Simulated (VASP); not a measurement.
A run of VASP 6.6.1 is set up as follows.

Contents of INCAR:

```
  PREC = Accurate
  ENCUT = 520
  EDIFF = 1E-7
  ISMEAR = 0
  SIGMA = 0.05
  LREAL = F
  LASPH = T
  NELM = 80
  ALGO = Normal
  ISIF = 2
  LWAVE = F
  LCHARG = F
  GGA = PE
  NBANDS = 36
```

KPOINTS

```
Automatic mesh
0
Gamma
  7 7 2
```

Contents of POSCAR:

```
MgO
1.0
   -3.5213164963      0.0000000000      0.0000000000
   -1.7606582481     -3.0495495406      0.0000000000
   -1.3204936861     -0.7623873852     12.7181472718
Mg O
6 6
Direct
    0.6458291667      0.6458291667      0.0833500000
    0.5624958333      0.5624958333      0.4166833333
    0.4791625000      0.4791625000      0.7500166667
    0.1041625000      0.1041625000      0.9166833333
    0.2708291667      0.2708291667      0.2500166667
    0.1874958333      0.1874958333      0.5833500000
    0.4374958333      0.4374958333      0.9166833333
    0.6041625000      0.6041625000      0.2500166667
    0.5208291667      0.5208291667      0.5833500000
    0.3124958333      0.3124958333      0.0833500000
    0.2291625000      0.2291625000      0.4166833333
    0.1458291667      0.1458291667      0.7500166667
```

Potentials or basis: VASP PAW PBE potentials, release 64 (Mg, O).

Run with:

```bash
$ cat potpaw_PBE.64/Mg/POTCAR potpaw_PBE.64/O/POTCAR > POTCAR
$ mpirun -np 1 vasp_std > vasp.out
```

What does it give for the band gap on the k mesh?

1.44 eV.

Estimate the largest force.

3.226 eV/Å.

Stress tensor (GPa, compression positive):
```
-4.48 -1.28  4.31
-1.28 -2.99  2.49
 4.31  2.49 10.58
```

Caveat: the cell differs from its parent crystal (the part above a cut slid along it); the stress differs along the axes, from -4 to 11 GPa; forces of over 1 eV/Å act on the atoms, so gaps and moduli don't describe the material at rest. A k mesh can miss the band edges.

Cost: the PBE single point behind this (12 atoms in its input) took 1.8 min of wall time on one MPI rank of AMD EPYC 9R45 (Zen 5). The host was shared with other jobs, which can slow a run.
